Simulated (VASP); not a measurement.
Ca2ZrN2, 5 atoms in the cell. It takes space group P-6m2 (No. 187, hexagonal). Conventional cell: a = 4.008 Å, b = 4.008 Å, c = 6.973 Å, α = 90.00°, β = 90.00°, γ = 120.00°. Within 4.1 Å of Ca (site symmetry 3m) lie 6 N at 2.80 to 3.00 Å and 3 Zr at 3.00 Å and 8 Ca at 3.16 to 4.01 Å. Zr (site symmetry -6m2) has 3 N at 2.31 Å and 6 Ca at 3.00 Å within 3.1 Å. Within 3.7 Å of N (site symmetry -6m2) lie 6 Ca at 2.80 Å and 2 Zr at 3.49 Å. Within 3.1 Å of N (site symmetry -6m2) lie 3 Zr at 2.31 Å and 6 Ca at 3.00 Å. The cell was generated, and may not be a known phase.

```yaml
Program: VASP 6.6.1
Task: relaxation of cell and atoms
Functional: PBE
Potentials_or_basis: VASP PAW PBE potentials, release 64 (Ca_sv, Zr_sv, N)
Cutoff: 600 eV
k_mesh: 4 × 4 × 2
Occupations: gaussian, width 0.15 eV
Spin: no spin polarisation
Dipole_correction: no
Further_INCAR_settings: ALGO = Normal; EDIFF = 1e-07; IBRION = 2; EDIFFG = -0.08; NSW = 36; ISIF = 3
```

Potentials or basis: VASP PAW PBE potentials, release 64 (Ca_sv, Zr_sv, N).

Run with:

```sh
$ cat potpaw_PBE.64/Ca_sv/POTCAR potpaw_PBE.64/Zr_sv/POTCAR potpaw_PBE.64/N/POTCAR > POTCAR
$ mpirun -np 1 vasp_std > vasp.out
```

Hardware: 1 thread of Oxide Virtual Turin-like Processor, with other jobs on the host.

Question: How long does it take, and how much memory?

Answer: Wall time 6.1 min on 1 thread of Oxide Virtual Turin-like Processor, with other jobs on the host, peak memory 0.22 GiB. Counts: scf iterations 164, k points 8, ion steps 14.
